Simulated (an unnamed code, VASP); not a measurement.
SrO: VASP beside the unnamed code

INCAR

```
SYSTEM = SrO
ALGO = Normal ; EDIFF = 1E-6
ENCUT = 600 ; GGA_COMPAT = .False.
ISIF = 2 ; ISMEAR = 0
LASPH = .True. ; LCHARG = .True.
LELF = .True. ; LREAL = .False.
LVHAR = .True. ; LWAVE = .False.
NBANDS = 15 ; NELM = 120
PREC = Accurate ; SIGMA = 0.1
```

The input KPOINTS:

```
k-points
0
Gamma
  6 6 6
  0 0 0
```

File POSCAR:

```
SrO
1.0
    0.0000000000      2.5650000000      2.5650000000
    2.5650000000      0.0000000000      2.5650000000
    2.5650000000      2.5650000000      0.0000000000
Sr O
1 1
Direct
    0.0000000000      0.0000000000      0.0000000000
    0.5000000000      0.5000000000      0.5000000000
```

Input for the unnamed code:

```yaml
crystal:
  lattice:
    - [0.0, 2.565, 2.565]
    - [2.565, 0.0, 2.565]
    - [2.565, 2.565, 0.0]
  atoms:
    - { symbol: Sr, position: [0.0, 0.0, 0.0] }
    - { symbol: O, position: [0.5, 0.5, 0.5] }
basis:
  ecutwfc: 420
kpoints:
  mp_grid: { grid: [6, 6, 6] }
hamiltonian:
  xc: lda
  pseudopotentials: { kind: paw, paw: { folder: soft_1 } }
scf:
  occupations: { method: gaussian, width: 0.1 }
output:
  forces: true
  stress: true
  eigenvalues: true
```

Alike in both runs: task single point; functional LDA; k mesh 6 × 6 × 6; occupations gaussian, width 0.1 eV; no spin polarisation.

```csv
,VASP,unnamed code
version,VASP 6.6.1,unnamed code
potentials or method,"VASP PAW LDA potentials, release 64 (Sr_sv, O), cutoff 600 eV","scalar-relativistic, plane waves, PAW"
valence electrons in the cell,16,16
```

The unnamed code gave:

```
gap on the k mesh at the Fermi level (eV) : 3.15
least direct gap on the mesh (eV)         : 3.22
pressure (GPa)                            : -3.7
```

Task: What did VASP give for the same quantities?

Result: gap on the k mesh at the Fermi level (eV): 3.10; least direct gap on the mesh (eV): 3.17; pressure (GPa): -3.1.

LDA's correlation is that of Perdew and Zunger in VASP and of Perdew and Wang (1992) in the unnamed code.

Time and hardware:

|  | VASP | unnamed code |
| --- | --- | --- |
| wall time | not given | 0.86 s |
| run on | 1 core | 4 threads |
| processor | Intel Xeon 6975P-C (Granite Rapids) | Arm Neoverse V1 |
| launch command | `mpirun -np 1 vasp_std > vasp.out` | `dft run input.yaml --threads 4 --pin off --max-ram 12288MiB --backend cpu --events-out ev --progress --plain --runs-dir out` |

Each run was timed once on a host shared with other jobs, which can slow it. A run may also have computed things that aren't shown. The unnamed code was a development build.
